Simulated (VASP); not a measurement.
**MgO: single point with PBE+D3(BJ)**

System: MgO, a slab with vacuum.

```xyz
2
Lattice="3.2942 0.0000 0.0000 -1.6471 2.8529 0.0000 0.0000 0.0000 28.0000" Properties=species:S:1:pos:R:3 pbc="T T T"
Mg    0.0000    1.9019   14.0000
O     1.6471    0.9510   14.0000
```

```
Program                : VASP 6.6.1
Task                   : single point
Functional             : PBE
Dispersion             : D3(BJ)
Potentials or basis    : VASP PAW PBE potentials, release 64 (Mg, O)
Cutoff                 : 520 eV
k mesh                 : 12 × 12 × 1
Occupations            : gaussian, width 0.02 eV
Spin                   : no spin polarisation
Dipole correction      : yes
Further INCAR settings : ALGO = Normal; EDIFF = 1e-06; NBANDS = 11; NELMDL = -8
```

```yaml
Band_gap_on_the_k_mesh: 3.39 eV (least direct gap 3.71 eV)
Dispersion_energy_per_atom: -0.080 eV
```

Levels at points of the mesh, in eV from the valence-band top:
| k point | band 2 | band 3 | band 4 | band 5 | band 6 | band 7 |
| --- | --- | --- | --- | --- | --- | --- |
| (0.00, 0.00, 0.00) | -0.96 | -0.33 | -0.33 | 3.39 | 5.02 | 5.53 |
| (0.50, 0.00, 0.00) | -2.32 | -0.55 | -0.11 | 7.55 | 7.79 | 8.34 |

Run time: 2.1 min on 1 thread of Intel Xeon 8481C, with other jobs on the host, peak memory 0.43 GiB.
